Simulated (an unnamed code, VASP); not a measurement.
## CdSe in VASP and in the unnamed code

The input POSCAR:

```
CdSe
1.0
    4.2984999142      0.0537312489      0.0000000000
   -2.1027173306      3.6957444994      0.0000000000
    0.0000000000      0.0000000000      7.0152000000
Cd Se
2 2
Direct
    0.6666666667      0.3333333333      0.0000000000
    0.3333333333      0.6666666667      0.5000000000
    0.6666666667      0.3333333333      0.3750000000
    0.3333333333      0.6666666667      0.8750000000
```

INCAR.step1

```
SYSTEM = CdSe
ALGO = Normal
EDIFF = 1E-4
ENCUT = 520
GGA = PE
ISMEAR = 0
LASPH = .True.
LCHARG = .False.
LREAL = .False.
LWAVE = .True.
NBANDS = 26
NELM = 60
PREC = Accurate
SIGMA = 0.05
```

The input INCAR.step2:

```
SYSTEM = CdSe
ALGO = Normal
EDIFF = 1E-7
ENCUT = 520
ISIF = 2
ISMEAR = 0
ISTART = 1
LASPH = .True.
LCHARG = .True.
LELF = .True.
LMIXTAU = .True.
LREAL = .False.
LVHAR = .True.
LWAVE = .False.
METAGGA = R2SCAN
NBANDS = 26
NELM = 60
PREC = Accurate
SIGMA = 0.05
```

KPOINTS

```
k-points
0
Gamma
  6 6 4
  0 0 0
```

Input for the unnamed code:

```yaml
crystal:
  lattice:
    - [4.2984999142, 0.0537312489, 0.0]
    - [-2.1027173306, 3.6957444994, 0.0]
    - [0.0, 0.0, 7.0152]
  atoms:
    - { symbol: Cd, position: [0.6666666667, 0.3333333333, 0.0] }
    - { symbol: Cd, position: [0.3333333333, 0.6666666667, 0.5] }
    - { symbol: Se, position: [0.6666666667, 0.3333333333, 0.375] }
    - { symbol: Se, position: [0.3333333333, 0.6666666667, 0.875] }
basis:
  ecutwfc: 500
kpoints:
  mp_grid: { grid: [6, 6, 4] }
hamiltonian:
  xc: r2scan
scf:
  occupations: { method: gaussian, width: 0.05 }
output:
  forces: true
  stress: true
  eigenvalues: true
```

Change from the starting cell: strain +0.0250 x Voigt [0, 0, 0, 0, 0, 1], atoms carried along.

Alike in both runs: task single point; functional r2SCAN; k mesh 6 × 6 × 4; occupations gaussian, width 0.05 eV; no spin polarisation.

|  | VASP | unnamed code |
| --- | --- | --- |
| version | VASP 6.6.1 | unnamed code |
| potentials or method | VASP PAW PBE potentials, release 64 (Cd, Se) | scalar-relativistic, plane waves, PAW |
| plane-wave cutoff (eV) | 520 | 500 |
| valence electrons in the cell | 36 | 72 |

```csv
,VASP,unnamed code,unnamed code less VASP
gap on the k mesh at the Fermi level (eV),1.12,1.13,+0.010
least direct gap on the mesh (eV),1.12,1.13,+0.010
pressure (GPa),1.9,1.6,-0.28
"traceless stress, the component that is largest in VASP (GPa)",-0.92,-0.90,+0.016
rms of the force components (eV/Å),0.095,0.092,-0.0029
```

VASP's potentials were made for PBE, not for r2SCAN. Atom by atom the forces differ by 0.003 eV/Å (rms over components). VASP's potentials hold 36 valence electrons a cell and the unnamed code's 72, so a difference there can come from the potentials and not from the codes.

How long it took:

- unnamed code: 66 s of wall time on 1 thread of an Arm Neoverse V1, started by `dft run input.yaml --threads 1 --pin off --max-ram 2560MiB --backend cpu --events-out ev --progress --plain --runs-dir out`.

Each run was timed once on a shared host, so it is rough. A time includes anything else that the run computed. The unnamed code was a development build.
